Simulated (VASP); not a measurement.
# MoSeO in VASP: single point with HSE06

Aim: the single point of MoSeO with HSE06.

Everything below comes from runs of VASP 6.6.1. Logs are shortened: lines on timing, memory, paths and dates and some standing lists are left out, and cuts for length are marked.

### Step 1. The cell of the first run

The cell holds a slab with vacuum, 3 atoms: a = 3.032 Å, b = 3.032 Å, c = 30.155 Å, α = 90.00°, β = 90.00°, γ = 120.00°.

### Step 2. Single point, HSE06

The input, POSCAR:

```
MoSeO
1.0
    3.0316259284      0.0000000000      0.0000000000
   -1.5158129642      2.6254650687      0.0000000000
    0.0000000000      0.0000000000     30.1549739584
Mo O Se
1 1 1
Direct
    0.3333333333      0.6666666667      0.3056467747
    0.6666666667      0.3333333333      0.3419435231
    0.6666666667      0.3333333333      0.2477843770
```

The input, INCAR.step1:

```
  PREC = Accurate
  ENCUT = 520
  EDIFF = 1E-5
  ISMEAR = -1
  SIGMA = 0.02
  LREAL = F
  LASPH = T
  NELM = 100
  ALGO = Normal
  ISIF = 2
  LWAVE = T
  LCHARG = F
  LDIPOL = T
  IDIPOL = 3
  DIPOL = 0.5 0.5 0.298
  NBANDS = 20
  GGA = PE
```

The input, INCAR.step2:

```
  PREC = Accurate
  ENCUT = 520
  EDIFF = 1E-6
  ISMEAR = -1
  SIGMA = 0.02
  LREAL = F
  LASPH = T
  NELM = 100
  ALGO = Normal
  ISIF = 2
  LWAVE = F
  LCHARG = F
  LDIPOL = T
  IDIPOL = 3
  DIPOL = 0.5 0.5 0.298
  GGA = PE
  LHFCALC = T
  HFSCREEN = 0.2079
  PRECFOCK = Normal
  NBANDS = 20
  ISTART = 1
```

The input, KPOINTS:

```
Automatic mesh
0
Gamma
  6 6 1
```

Potentials or basis: VASP PAW PBE potentials, release 64 (Mo_sv, O, Se).

The run is started by

```console
$ cat potpaw_PBE.64/Mo_sv/POTCAR potpaw_PBE.64/O/POTCAR potpaw_PBE.64/Se/POTCAR > POTCAR
$ cp INCAR.step1 INCAR
$ mpirun -np 1 vasp_std > vasp.out
$ cp INCAR.step2 INCAR
$ mpirun -np 1 vasp_std > vasp.out
```

OUTCAR:

```text
PREC = Accurate
   ENCUT = 520
   EDIFF = 1E-6
   ISMEAR = -1
   LREAL = F
   LASPH = T
   NELM = 100
   ISIF = 2
   GGA = PE
   LHFCALC = T
   HFSCREEN = 0.2079
   PRECFOCK = Normal
   ISTART = 1

 ion  position               nearest neighbor table
   1  0.333  0.667  0.306-   2 2.06   2 2.06   2 2.06   3 2.47   3 2.47   3 2.47
   2  0.667  0.333  0.342-   1 2.06   1 2.06   1 2.06
   3  0.667  0.333  0.248-   1 2.47   1 2.47   1 2.47

  LATTYP: Found a hexagonal cell.
 ALAT       =     3.0316259284
 C/A-ratio  =     9.9467990678

  Lattice vectors:

 A1 = (   3.0316259284,   0.0000000000,   0.0000000000)
 A2 = (  -1.5158129642,   2.6254650687,   0.0000000000)
 A3 = (   0.0000000000,   0.0000000000,  30.1549739584)

Analysis of symmetry for initial positions (statically):
=====================================================================
 Subroutine PRICEL returns:
 Original cell was already a primitive cell.

 Routine SETGRP: Setting up the symmetry group for a
 hexagonal supercell.

 Subroutine GETGRP returns: Found  6 space group operations
 (whereof  6 operations were pure point group operations)
 out of a pool of 24 trial point group operations.

The static configuration has the point symmetry C_3v.

Analysis of symmetry for dynamics (positions and initial velocities):
=====================================================================
 Subroutine PRICEL returns:
 Original cell was already a primitive cell.

 Routine SETGRP: Setting up the symmetry group for a
 hexagonal supercell.

 Subroutine GETGRP returns: Found  6 space group operations
 (whereof  6 operations were pure point group operations)
 out of a pool of 24 trial point group operations.

The dynamic configuration has the point symmetry C_3v.

 Subroutine INISYM returns: Found  6 space group operations
 (whereof  6 operations are pure point group operations),
 and found     1 'primitive' translations

----------------------------------------------------------------------------------------

                                     Primitive cell

  volume of cell :     240.0163

  direct lattice vectors                    reciprocal lattice vectors
     3.031625928  0.000000000  0.000000000     0.329855999  0.190442450  0.000000000
    -1.515812964  2.625465069  0.000000000     0.000000000  0.380884900  0.000000000
     0.000000000  0.000000000 30.154973958     0.000000000  0.000000000  0.033162025

  length of vectors
     3.031625928  3.031625928 30.154973958     0.380884900  0.380884900  0.033162025

  position of ions in fractional coordinates (direct lattice)
     0.333333333  0.666666667  0.305646775
     0.666666667  0.333333333  0.341943523
     0.666666667  0.333333333  0.247784377

  ion indices of the primitive-cell ions
   primitive index   ion index
                 1           1
                 2           2
                 3           3

----------------------------------------------------------------------------------------

 KPOINTS: Automatic mesh

Automatic generation of k-mesh.
 Grid dimensions read from file:
 generate k-points for:    6    6    1

 Generating k-lattice:

  Cartesian coordinates                     Fractional coordinates (reciprocal lattice)
     0.054976000  0.031740408  0.000000000     0.166666667  0.000000000  0.000000000
     0.000000000  0.063480817  0.000000000     0.000000000  0.166666667  0.000000000
     0.000000000  0.000000000  0.033162025     0.000000000  0.000000000  1.000000000

  Length of vectors
     0.063480817  0.063480817  0.033162025

  Shift w.r.t. Gamma in fractional coordinates (k-lattice)
     0.000000000  0.000000000  0.000000000

 Subroutine IBZKPT returns following result:
 ===========================================

 Found      7 irreducible k-points:

 Following reciprocal coordinates:
            Coordinates               Weight
  0.000000  0.000000  0.000000      1.000000
  0.166667  0.000000  0.000000      6.000000
  0.333333  0.000000  0.000000      6.000000
  0.500000  0.000000  0.000000      3.000000
  0.166667  0.166667  0.000000      6.000000
  0.333333  0.166667  0.000000     12.000000
  0.333333  0.333333  0.000000      2.000000
   k-points           NKPTS =      7   k-points in BZ     NKDIM =     36   number of bands    NBANDS=     20
   number of dos      NEDOS =    301   number of ions     NIONS =      3
   total plane-waves  NPLWV = 129024
   dimension x,y,z NGX =    24 NGY =   24 NGZ =  224
   dimension x,y,z NGXF=    48 NGYF=   48 NGZF=  448
   ions per type =               1   1   1
   NGX,Y,Z   is equivalent  to a cutoff of  13.16, 13.16, 12.35 a.u.
   NGXF,Y,Z  is equivalent  to a cutoff of  26.32, 26.32, 24.70 a.u.
 SYSTEM =  unknown system
   PREC   = accura    normal or accurate (medium, high low for compatibility)
   ISTART =      1    job   : 0-new  1-cont  2-samecut
   ICHARG =      0    charge: 1-file 2-atom 10-const
   ISPIN  =      1    spin polarized calculation?
   LNONCOLLINEAR =      F non collinear calculations
   LSORBIT =      F    spin-orbit coupling
   LASPH  =      T    aspherical Exc in radial PAW
   ENCUT  =  520.0 eV  38.22 Ry    6.18 a.u.   5.64  5.64 56.07*2*pi/ulx,y,z
   NELM   =    100;   NELMIN=  2; NELMDL=  0     # of ELM steps
   EDIFF  = 0.1E-05   stopping-criterion for ELM
   LREAL  =      F    real-space projection
   EDIFFG = 0.1E-04   stopping-criterion for IOM
   NSW    =      0    number of steps for IOM
   IBRION =     -1    ionic relax: 0-MD 1-quasi-New 2-CG
   NFREE  =      0    steps in history (QN), initial steepest desc. (CG)
   ISIF   =      2    stress and relaxation
   ISYM   =      3    0-nonsym 1-usesym 2-fastsym
   POTIM  = 0.5000    time-step for ionic-motion
   TEBEG  =    0.0;   TEEND  =   0.0 temperature during run
   PSTRESS=    0.0 pullay stress
   NELECT =      26.0000    total number of electrons
   NUPDOWN=      -1.0000    fix difference up-down
   EMIN   =  10.00;   EMAX   =-10.00  energy-range for DOS
   EFERMI =   0.00;   METHOD = LEGACY
   ISMEAR =    -1;   SIGMA  =   0.02  broadening in eV -4-tet -1-fermi 0-gaus
   EFERMI_NEDOS =   21; number of points for ismear=-14 and -15
   IALGO  =     38    algorithm
   IMIX   =      1    mixing-type and parameters
     AMIX     =   0.40;   BMIX     =  1.00
     AMIX_MAG =   1.60;   BMIX_MAG =  1.00
  volume/ion in A,a.u.               =      80.01       539.90
  Fermi-wavevector in a.u.,A,eV,Ry     =   0.780403  1.474748  8.286343  0.609029
  Thomas-Fermi vector in A             =   1.883707
   LORBIT       =      0    0 simple, 1 ext, 2 COOP (PROOUT), +10 PAW based schemes
   GGA     = PE    functional components
   LHFCALC =     T    Hartree Fock is set to
   PRECFOCK=normal    Normal, Fast or Accurate (Low or Medium for compatibility)
   ENCUT4O =  -1.0   cutoff for four orbital integrals eV
   NKREDX  =     1    reduce k-point grid by
   NKREDY  =     1    reduce k-point grid by
   NKREDZ  =     1    reduce k-point grid by
   AEXX    =    0.2500 exact exchange contribution
   HFSCREEN=    0.2079 screening length (either q_TF or 0.3 A-1)
   HFSCREENC=   0.2079 screening length for correlation (either q_TF or 0.3 A-1)
   ENCUTFOCK=  -1.0 apply spherical cutoff to Coloumb kernel
   IVDW    =     0    specifies the selected vdW correction
   LEPSILON=     F    determine dielectric tensor
   LRPA    =     F    only Hartree local field effects (RPA)
 non-spin polarized calculation
  energy-cutoff  :      520.00
  volume of cell :      240.02
 maximum number of plane-waves:      6533
 NGX is ok and might be reduce to    24
  NGX = 18; NGY = 18; NGZ =180

 number of electron      26.0000001 magnetization

 dipolmoment           0.000000      0.000000      0.100672 electrons x Angstroem

 Free energy of the ion-electron system (eV)
  ---------------------------------------------------
  ext. energy  EPLUGINS =         0.00000000
  ---------------------------------------------------
  free energy    TOTEN  =       -27.70684142 eV

  energy without entropy =      -27.70684142  energy(sigma->0) =      -27.70684142

 E-fermi :  -2.8932     XC(G=0):  -2.0776

 val. band max:       -3.3487905092   @ k =   0.0000   0.0000   0.0000
 cond. band min:      -1.9667440128   @ k =   0.3333   0.3333   0.0000
 fundamental gap:      1.3820464964
 Fermi energy:        -2.8931571382

 k-point     1 :       0.0000    0.0000    0.0000
  band No.  band energies     occupation
      1     -69.3339      2.00000
      2     -42.1274      2.00000
      3     -41.6612      2.00000
      4     -41.6612      2.00000
      5     -24.5650      2.00000
      6     -20.4294      2.00000
[... 12 lines left out ...]
     19       1.3169      0.00000
     20       2.0501      0.00000

 k-point     2 :       0.1667    0.0000    0.0000
  band No.  band energies     occupation
      1     -69.3134      2.00000
      2     -42.0887      2.00000
      3     -41.8522      2.00000
      4     -41.7016      2.00000
      5     -24.4205      2.00000
      6     -20.0263      2.00000
[... 12 lines left out ...]
     19       1.9372      0.00000
     20       2.7346      0.00000

 k-point     3 :       0.3333    0.0000    0.0000
  band No.  band energies     occupation
      1     -69.2721      2.00000
      2     -42.2245      2.00000
      3     -42.0045      2.00000
      4     -41.7816      2.00000
      5     -24.2112      2.00000
      6     -18.9200      2.00000
[... 12 lines left out ...]
     19       3.7068      0.00000
     20       4.4732      0.00000

 k-point     4 :       0.5000    0.0000    0.0000
  band No.  band energies     occupation
      1     -69.2513      2.00000
      2     -42.4012      2.00000
      3     -41.9644      2.00000
      4     -41.8211      2.00000
      5     -24.1423      2.00000
      6     -18.0909      2.00000
[... 12 lines left out ...]
     19       4.9406      0.00000
     20       5.5961      0.00000

 k-point     5 :       0.1667    0.1667    0.0000
  band No.  band energies     occupation
      1     -69.2825      2.00000
      2     -42.1019      2.00000
      3     -42.0219      2.00000
      4     -41.7985      2.00000
      5     -24.2499      2.00000
      6     -19.2515      2.00000
[... 12 lines left out ...]
     19       3.1368      0.00000
     20       3.9372      0.00000

 k-point     6 :       0.3333    0.1667    0.0000
  band No.  band energies     occupation
      1     -69.2514      2.00000
      2     -42.3092      2.00000
      3     -41.9652      2.00000
      4     -41.9189      2.00000
      5     -24.1266      2.00000
      6     -18.1316      2.00000
[... 12 lines left out ...]
     19       5.2323      0.00000
     20       5.6628      0.00000

 k-point     7 :       0.3333    0.3333    0.0000
  band No.  band energies     occupation
      1     -69.2410      2.00000
      2     -42.2235      2.00000
      3     -42.1193      2.00000
      4     -41.9448      2.00000
      5     -24.0811      2.00000
      6     -17.6562      2.00000
[... 12 lines left out ...]
     19       6.3101      0.00000
     20       7.6133      0.00000

------------------------ aborting loop because EDIFF is reached ----------------------------------------

 vacuum level on the upper side and lower side of the slab       (xc-potential included)         1.124        -1.124

  FORCE on cell =-STRESS in cart. coord.  units (eV):
  Direction    XX          YY          ZZ          XY          YZ          ZX
  --------------------------------------------------------------------------------------
  -------------------------------------------------------------------------------------
  Total        0.1142012      0.1142012      0.0327773      0.0000000      0.0000000      0.0000000
  in kB        0.7623255      0.7623255      0.2187976      0.0000000      0.0000000      0.0000000
  external PRESSURE =       0.5811495 kB  Pullay stress =       0.0000000 kB

 VOLUME and BASIS-vectors are now :
 -----------------------------------------------------------------------------
  energy-cutoff  :      520.00
  volume of cell :      240.02
      direct lattice vectors                 reciprocal lattice vectors
     3.031625928  0.000000000  0.000000000     0.329855999  0.190442450  0.000000000
    -1.515812964  2.625465069  0.000000000     0.000000000  0.380884900  0.000000000
     0.000000000  0.000000000 30.154973958     0.000000000  0.000000000  0.033162025

 POSITION                                       TOTAL-FORCE (eV/Angst)
 -----------------------------------------------------------------------------------
     -0.00000      1.75031      9.21677         0.000000     -0.000000     -0.048971
      1.51581      0.87516     10.31130        -0.000000      0.000000      0.064765
      1.51581      0.87516      7.47193        -0.000000      0.000000     -0.015794
 -----------------------------------------------------------------------------------
    total drift:                               -0.000000      0.000000      0.002346

  FREE ENERGIE OF THE ION-ELECTRON SYSTEM (eV)
  ---------------------------------------------------
  free  energy   TOTEN  =       -27.7068414247 eV

  energy  without entropy=      -27.7068414247  energy(sigma->0) =      -27.70684142

 vacuum level on the upper side and lower side of the slab         3.516         1.226
```

It took 37 min on 1 thread of AMD EPYC 7R43 (Zen 3), shared host; peak memory 0.47 GiB.

What came out:

* Free energy: -27.7068 eV
* Largest force: 0.065 eV/Å
* Band gap on the k mesh: 1.38 eV (least direct gap 2.64 eV)

Forces in eV/Å, atoms in the order of the input:
```
Mo   0.000  0.000 -0.049
O    0.000  0.000  0.065
Se   0.000  0.000 -0.016
```

Levels at points of the mesh, in eV from the valence-band top:
| k point | band 10 | band 11 | band 12 | band 13 | band 14 | band 15 | band 16 | band 17 |
| --- | --- | --- | --- | --- | --- | --- | --- | --- |
| (0.00, 0.00, 0.00) | -4.27 | -1.96 | -1.96 | 0.00 | 2.92 | 2.92 | 3.85 | 3.85 |
| (0.50, 0.00, 0.00) | -5.62 | -3.40 | -2.09 | -1.32 | 2.12 | 2.62 | 3.80 | 4.89 |

Caveat: the PAW data sets were made with another functional, which shifts forces and pressure a little.
